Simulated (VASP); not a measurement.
# ZrC (Fm-3m) in VASP: a series of runs

Runs on ZrC. Level: PBEsol. Tasks: single point.

Everything below comes from runs of VASP 6.6.1. Logs are shortened: lines on timing, memory, paths and dates and some standing lists are left out, and cuts for length are marked.

## 1. The cell of the first run

It takes space group Fm-3m (No. 225, cubic). The conventional cell has a = 4.634 Å, b = 4.634 Å, c = 4.634 Å, α = 90.00°, β = 90.00°, γ = 90.00°. Zr (site symmetry m-3m) has 6 C at 2.32 Å within 3.1 Å. Within 3.1 Å of C (site symmetry m-3m) lie 6 Zr at 2.32 Å.

## 2. Single point, PBEsol (12.44 Å³/atom)

Contents of INCAR:

```
SYSTEM = ZrC
  PREC = Accurate
  ENCUT = 600
  EDIFF = 1E-6
  ISMEAR = 0
  SIGMA = 0.05
  LREAL = .False.
  LASPH = .True.
  NELM = 120
  ALGO = Normal
  ISIF = 2
  LWAVE = .False.
  LCHARG = .False.
  GGA = PS
  NBANDS = 15
  GGA_COMPAT = .False.
```

Contents of KPOINTS:

```
regular mesh
0
Gamma
  12 12 12
  0 0 0
```

Contents of POSCAR:

```
ZrC
1.0
    0.0000000000      2.3168884861      2.3168884861
    2.3168884861      0.0000000000      2.3168884861
    2.3168884861      2.3168884861      0.0000000000
Zr C
1 1
Direct
    0.5000000000      0.5000000000      0.5000000000
    0.0000000000      0.0000000000      0.0000000000
```

Potentials or basis: VASP PAW PBE potentials, release 64 (Zr_sv, C).

On the command line:

```bash
$ cat potpaw_PBE.64/Zr_sv/POTCAR potpaw_PBE.64/C/POTCAR > POTCAR
$ mpirun -np 1 vasp_std > vasp.out
```

OUTCAR:

```text
SYSTEM = ZrC
   PREC = Accurate
   ENCUT = 600
   EDIFF = 1E-6
   ISMEAR = 0
   LREAL = .False.
   LASPH = .True.
   NELM = 120
   ISIF = 2
   GGA = PS

 ion  position               nearest neighbor table
   1  0.500  0.500  0.500-   2 2.32   2 2.32   2 2.32   2 2.32   2 2.32   2 2.32
   2  0.000  0.000  0.000-   1 2.32   1 2.32   1 2.32   1 2.32   1 2.32   1 2.32

  LATTYP: Found a face centered cubic cell.
 ALAT       =     4.6337769722

  Lattice vectors:

 A1 = (   0.0000000000,   2.3168884861,   2.3168884861)
 A2 = (   2.3168884861,   0.0000000000,   2.3168884861)
 A3 = (   2.3168884861,   2.3168884861,   0.0000000000)

Analysis of symmetry for initial positions (statically):
=====================================================================
 Subroutine PRICEL returns:
 Original cell was already a primitive cell.

 Routine SETGRP: Setting up the symmetry group for a
 face centered cubic supercell.

 Subroutine GETGRP returns: Found 48 space group operations
 (whereof 48 operations were pure point group operations)
 out of a pool of 48 trial point group operations.

The static configuration has the point symmetry O_h .

Analysis of symmetry for dynamics (positions and initial velocities):
=====================================================================
 Subroutine PRICEL returns:
 Original cell was already a primitive cell.

 Routine SETGRP: Setting up the symmetry group for a
 face centered cubic supercell.

 Subroutine GETGRP returns: Found 48 space group operations
 (whereof 48 operations were pure point group operations)
 out of a pool of 48 trial point group operations.

The dynamic configuration has the point symmetry O_h .

 Subroutine INISYM returns: Found 48 space group operations
 (whereof 48 operations are pure point group operations),
 and found     1 'primitive' translations

----------------------------------------------------------------------------------------

                                     Primitive cell

  volume of cell :      24.8740

  direct lattice vectors                    reciprocal lattice vectors
     0.000000000  2.316888486  2.316888486    -0.215806675  0.215806675  0.215806675
     2.316888486  0.000000000  2.316888486     0.215806675 -0.215806675  0.215806675
     2.316888486  2.316888486  0.000000000     0.215806675  0.215806675 -0.215806675

  length of vectors
     3.276575120  3.276575120  3.276575120     0.373788125  0.373788125  0.373788125

  position of ions in fractional coordinates (direct lattice)
     0.500000000  0.500000000  0.500000000
     0.000000000  0.000000000  0.000000000

  ion indices of the primitive-cell ions
   primitive index   ion index
                 1           1
                 2           2

----------------------------------------------------------------------------------------

 KPOINTS: regular mesh

Automatic generation of k-mesh.
 Grid dimensions read from file:
 generate k-points for:   12   12   12

 Generating k-lattice:

  Cartesian coordinates                     Fractional coordinates (reciprocal lattice)
    -0.017983890  0.017983890  0.017983890     0.083333333  0.000000000  0.000000000
     0.017983890 -0.017983890  0.017983890     0.000000000  0.083333333  0.000000000
     0.017983890  0.017983890 -0.017983890     0.000000000  0.000000000  0.083333333

  Length of vectors
     0.031149010  0.031149010  0.031149010

  Shift w.r.t. Gamma in fractional coordinates (k-lattice)
     0.000000000  0.000000000  0.000000000

 Subroutine IBZKPT returns following result:
 ===========================================

 Found     72 irreducible k-points:

 Following reciprocal coordinates:
            Coordinates               Weight
  0.000000  0.000000  0.000000      1.000000
  0.083333  0.000000  0.000000      8.000000
  0.166667  0.000000  0.000000      8.000000
  0.250000  0.000000  0.000000      8.000000
  0.333333  0.000000  0.000000      8.000000
  0.416667  0.000000  0.000000      8.000000
[... 16 lines left out ...]
  0.500000  0.166667  0.000000     24.000000
 -0.416667  0.166667  0.000000     24.000000
 [... further k-points ...]
   k-points           NKPTS =     72   k-points in BZ     NKDIM =     72   number of bands    NBANDS=     15
   number of dos      NEDOS =    301   number of ions     NIONS =      2
   total plane-waves  NPLWV =  21952
   dimension x,y,z NGX =    28 NGY =   28 NGZ =   28
   dimension x,y,z NGXF=    56 NGYF=   56 NGZF=   56
   ions per type =               1   1
   NGX,Y,Z   is equivalent  to a cutoff of  14.21, 14.21, 14.21 a.u.
   NGXF,Y,Z  is equivalent  to a cutoff of  28.41, 28.41, 28.41 a.u.
 SYSTEM =  ZrC
   PREC   = accura    normal or accurate (medium, high low for compatibility)
   ISTART =      0    job   : 0-new  1-cont  2-samecut
   ICHARG =      2    charge: 1-file 2-atom 10-const
   ISPIN  =      1    spin polarized calculation?
   LNONCOLLINEAR =      F non collinear calculations
   LSORBIT =      F    spin-orbit coupling
   LASPH  =      T    aspherical Exc in radial PAW
   ENCUT  =  600.0 eV  44.10 Ry    6.64 a.u.   6.54  6.54  6.54*2*pi/ulx,y,z
   NELM   =    120;   NELMIN=  2; NELMDL= -5     # of ELM steps
   EDIFF  = 0.1E-05   stopping-criterion for ELM
   LREAL  =      F    real-space projection
   EDIFFG = 0.1E-04   stopping-criterion for IOM
   NSW    =      0    number of steps for IOM
   IBRION =     -1    ionic relax: 0-MD 1-quasi-New 2-CG
   NFREE  =      0    steps in history (QN), initial steepest desc. (CG)
   ISIF   =      2    stress and relaxation
   ISYM   =      2    0-nonsym 1-usesym 2-fastsym
   POTIM  = 0.5000    time-step for ionic-motion
   TEBEG  =    0.0;   TEEND  =   0.0 temperature during run
   PSTRESS=    0.0 pullay stress
   NELECT =      16.0000    total number of electrons
   NUPDOWN=      -1.0000    fix difference up-down
   EMIN   =  10.00;   EMAX   =-10.00  energy-range for DOS
   EFERMI =   0.00;   METHOD = LEGACY
   ISMEAR =     0;   SIGMA  =   0.05  broadening in eV -4-tet -1-fermi 0-gaus
   EFERMI_NEDOS =   21; number of points for ismear=-14 and -15
   IALGO  =     38    algorithm
   IMIX   =      4    mixing-type and parameters
     AMIX     =   0.40;   BMIX     =  1.00
     AMIX_MAG =   1.60;   BMIX_MAG =  1.00
  volume/ion in A,a.u.               =      12.44        83.93
  Fermi-wavevector in a.u.,A,eV,Ry     =   1.413187  2.670537 27.172169  1.997098
  Thomas-Fermi vector in A             =   2.534859
   LORBIT       =      0    0 simple, 1 ext, 2 COOP (PROOUT), +10 PAW based schemes
   GGA     = PS    functional components
   LHFCALC =     F    Hartree Fock is set to
   AEXX    =    0.0000 exact exchange contribution
   IVDW    =     0    specifies the selected vdW correction
   LEPSILON=     F    determine dielectric tensor
   LRPA    =     F    only Hartree local field effects (RPA)
 non-spin polarized calculation
 Gauss-broadening in eV      SIGMA  =   0.05
  energy-cutoff  :      600.00
  volume of cell :       24.87
 maximum number of plane-waves:       869
 NGX is ok and might be reduce to    28

 number of electron      16.0000000 magnetization

 Free energy of the ion-electron system (eV)
  ---------------------------------------------------
  ext. energy  EPLUGINS =         0.00000000
  ---------------------------------------------------
  free energy    TOTEN  =       -20.56090660 eV

  energy without entropy =      -20.56013941  energy(sigma->0) =      -20.56052300

 E-fermi :  10.0647     XC(G=0): -12.4924

 val. band max:       10.0346029337   @ k =   0.1667   0.1667   0.0000
 cond. band min:      10.0871251530   @ k =   0.3333   0.2500   0.0000
 fundamental gap:      0.0525222193
 Fermi energy:        10.0646643156

 k-point     1 :       0.0000    0.0000    0.0000
  band No.  band energies     occupation
      1     -37.8189      2.00000
      2     -15.5289      2.00000
      3     -15.5289      2.00000
      4     -15.5289      2.00000
      5      -1.4371      2.00000
      6      10.9541      0.00000
      7      10.9541      0.00000
      8      10.9541      0.00000
      9      11.0617      0.00000
     10      11.0617      0.00000
     11      11.0617      0.00000
     12      12.9219      0.00000
     13      12.9219      0.00000
     14      17.7830      0.00000
     15      20.4546      0.00000

 k-point     2 :       0.0833    0.0000    0.0000
  band No.  band energies     occupation
      1     -37.8106      2.00000
      2     -15.6029      2.00000
      3     -15.5351      2.00000
      4     -15.5351      2.00000
      5      -1.2657      2.00000
      6       9.8478      2.00000
      7      10.1100      0.20000
      8      10.1100      0.20000
      9      11.3816      0.00000
     10      11.3816      0.00000
     11      11.8133      0.00000
     12      13.7935      0.00000
     13      13.7935      0.00000
     14      18.1139      0.00000
     15      20.9159      0.00000

 k-point     3 :       0.1667    0.0000    0.0000
  band No.  band energies     occupation
      1     -37.7878      2.00000
      2     -15.8000      2.00000
      3     -15.5520      2.00000
      4     -15.5520      2.00000
      5      -0.7839      2.00000
      6       8.5049      2.00000
      7       9.0386      2.00000
      8       9.0386      2.00000
      9      11.8800      0.00000
     10      11.8800      0.00000
     11      12.3372      0.00000
     12      15.3766      0.00000
     13      15.3766      0.00000
     14      18.8807      0.00000
     15      22.1017      0.00000
[... 343 lines left out ...]
 k-point    23 :       0.5000    0.1667    0.0000
  band No.  band energies     occupation
      1     -37.6830      2.00000
      2     -16.4287      2.00000
      3     -15.7715      2.00000
      4     -15.6826      2.00000
      5       1.2206      2.00000
      6       5.3537      2.00000
      7       7.2530      2.00000
      8       7.4895      2.00000
      9      12.7889      0.00000
     10      14.9711      0.00000
     11      15.5211      0.00000
     12      18.3155      0.00000
     13      18.9742      0.00000
     14      20.6903      0.00000
     15      23.8938      0.00000

 k-point    24 :      -0.4167    0.1667    0.0000
  band No.  band energies     occupation
      1     -37.6808      2.00000
      2     -16.4392      2.00000
      3     -15.8063      2.00000
      4     -15.6577      2.00000
      5       1.3816      2.00000
      6       5.1607      2.00000
      7       7.2213      2.00000
      8       7.3175      2.00000
      9      13.8290      0.00000
     10      14.4460      0.00000
     11      15.0488      0.00000
     12      18.3720      0.00000
     13      19.7663      0.00000
     14      20.2333      0.00000
     15      23.7640      0.00000

 [... further k-points ...]

------------------------ aborting loop because EDIFF is reached ----------------------------------------

  FORCE on cell =-STRESS in cart. coord.  units (eV):
  Direction    XX          YY          ZZ          XY          YZ          ZX
  --------------------------------------------------------------------------------------
  -------------------------------------------------------------------------------------
  Total        0.9281708      0.9281708      0.9281708     -0.0000000     -0.0000000      0.0000000
  in kB       59.7851156     59.7851156     59.7851156     -0.0000000     -0.0000000      0.0000000
  external PRESSURE =      59.7851156 kB  Pullay stress =       0.0000000 kB

 VOLUME and BASIS-vectors are now :
 -----------------------------------------------------------------------------
  energy-cutoff  :      600.00
  volume of cell :       24.87
      direct lattice vectors                 reciprocal lattice vectors
     0.000000000  2.316888486  2.316888486    -0.215806675  0.215806675  0.215806675
     2.316888486  0.000000000  2.316888486     0.215806675 -0.215806675  0.215806675
     2.316888486  2.316888486  0.000000000     0.215806675  0.215806675 -0.215806675

 POSITION                                       TOTAL-FORCE (eV/Angst)
 -----------------------------------------------------------------------------------
      2.31689      2.31689      2.31689         0.000000     -0.000000      0.000000
      0.00000      0.00000      0.00000        -0.000000      0.000000     -0.000000
 -----------------------------------------------------------------------------------
    total drift:                                0.000000      0.000000      0.000000

  FREE ENERGIE OF THE ION-ELECTRON SYSTEM (eV)
  ---------------------------------------------------
  free  energy   TOTEN  =       -20.5609065990 eV

  energy  without entropy=      -20.5601394088  energy(sigma->0) =      -20.56052300
```

Run time: 32 s. Hardware: 1 thread of Intel Xeon (Emerald Rapids), shared host; peak memory 0.18 GiB.

Results:

```
Free energy            : -20.5609 eV
Pressure               : 6.0 GPa
Band gap on the k mesh : zero (bands 8 and 9 overlap by 1.34 eV)
```

Caveat: the cell stands under pressure; the PAW data sets were made with another functional, which shifts forces and pressure a little.

## 3. Single point, PBEsol (12.72 Å³/atom)

This run uses another cell than the first one, of 12.72 Å³/atom.

Contents of INCAR:

```
SYSTEM = ZrC
PREC     = Accurate       ! precision mode
ENCUT    = 600            ! plane-wave cutoff, eV
EDIFF    = 1E-6           ! SCF threshold, eV
ISMEAR   = 0              ! smearing method
SIGMA    = 0.05           ! smearing width, eV
LREAL    = .FALSE.        ! projectors in reciprocal space
LASPH    = .TRUE.         ! aspherical terms in the spheres
NELM     = 120            ! most SCF steps
ALGO     = Normal         ! electronic algorithm
ISIF     = 2              ! what is computed and relaxed
LWAVE    = .FALSE.        ! write WAVECAR
LCHARG   = .FALSE.        ! write CHGCAR
GGA      = PS             ! functional
NBANDS   = 15             ! bands
GGA_COMPAT= .FALSE.
```

Contents of KPOINTS:

```
Automatic mesh
0
G
  12 12 12
  0 0 0
```

Contents of POSCAR:

```
ZrC
1.0
    0.0000000000      2.3344752094      2.3344752094
    2.3344752094      0.0000000000      2.3344752094
    2.3344752094      2.3344752094      0.0000000000
Zr C
1 1
Direct
    0.5000000000      0.5000000000      0.5000000000
    0.0000000000      0.0000000000      0.0000000000
```

Potentials or basis: VASP PAW PBE potentials, release 64 (Zr_sv, C).

On the command line:

```bash
$ cat potpaw_PBE.64/Zr_sv/POTCAR potpaw_PBE.64/C/POTCAR > POTCAR
$ mpirun -np 1 vasp_std > vasp.out
```

Run time: 53 s. Hardware: 1 thread of Intel Xeon 8481C, shared host; peak memory 0.18 GiB.

It converged, with:

```yaml
Free_energy: -20.5726 eV
Pressure: 0.4 GPa
Band_gap_on_the_k_mesh: zero (bands 8 and 9 overlap by 1.33 eV)
```

Levels at points of the mesh, in eV from the Fermi level:
```csv
k point,band 4,band 5,band 6,band 7,band 8,band 9,band 10,band 11,band 12,band 13
"(0.00, 0.00, 0.00)",-25.70,-11.43,0.88,0.88,0.88,0.99,0.99,0.99,2.79,2.79
"(0.50, 0.00, 0.00)",-25.79,-8.20,-5.49,-3.08,-3.08,4.53,4.53,5.39,6.49,10.35
"(0.50, 0.50, 0.00)",-26.01,-10.26,-2.10,-1.96,0.02,0.02,4.50,5.75,5.75,8.23
```

Caveat: the PAW data sets were made with another functional, which shifts forces and pressure a little.

(Continued in part 2 of 2.)

The gap in the log of VASP goes by the Fermi energy; the results here count the filled bands.